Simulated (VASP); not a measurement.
A run of VASP 6.6.1 is set up as follows.

File INCAR:

```
SYSTEM = Mn
PREC     = Accurate       ! precision mode
ENCUT    = 520            ! plane-wave cutoff, eV
EDIFF    = 1E-6           ! SCF threshold, eV
ISMEAR   = -1             ! smearing method
SIGMA    = 0.1            ! smearing width, eV
LREAL    = .FALSE.        ! projectors in reciprocal space
LASPH    = .TRUE.         ! aspherical terms in the spheres
NELM     = 80             ! most SCF steps
ALGO     = Normal         ! electronic algorithm
ISIF     = 2              ! what is computed and relaxed
LWAVE    = .FALSE.        ! write WAVECAR
LCHARG   = .TRUE.         ! write CHGCAR
GGA      = PS             ! functional
LELF     = .TRUE.         ! ELF
LVHAR    = .TRUE.       
NBANDS   = 34             ! bands
```

KPOINTS

```
regular mesh
0
G
  14 14 4
  0 0 0
```

POSCAR

```
Mn
1.0
    2.4550457766      0.0000000000      0.0000000000
   -1.2275228883      2.1261320100      0.0000000000
    0.0000000000      0.0000000000      7.9176401885
Mn
4
Direct
    1.0000000000      0.0000000000      1.0000000000
    1.0000000000      0.0000000000      0.5000000000
    0.3333333333      0.6666666667      0.2500000000
    0.6666666667      0.3333333333      0.7500000000
```

Potentials or basis: VASP PAW PBE potentials, release 64 (Mn_pv).

Command:

```console
$ cat potpaw_PBE.64/Mn_pv/POTCAR > POTCAR
$ mpirun -np 1 vasp_std > vasp.out
```

Task: What does it give for the band gap on the k mesh?

Result: Zero (band 26 reaches 12.23 eV, above the bottom of band 27 at 10.00 eV).

Task: What does it give for the pressure?

Result: -0.1 GPa.

Stress tensor (GPa, compression positive):
```
-0.03  0.00  0.00
 0.00 -0.03  0.00
 0.00  0.00 -0.17
```

Caveat: the PAW data sets were made with another functional, which shifts forces and pressure a little; the run has no spin polarisation. Spin polarisation is off, so any magnetic state and its effect on volume and gap are missing.

Run time: the PBEsol single point behind this (4 atoms in its input) needed 57 s (wall time) on one MPI rank of Intel Xeon Platinum 8488C (Sapphire Rapids). The host was shared with other jobs.
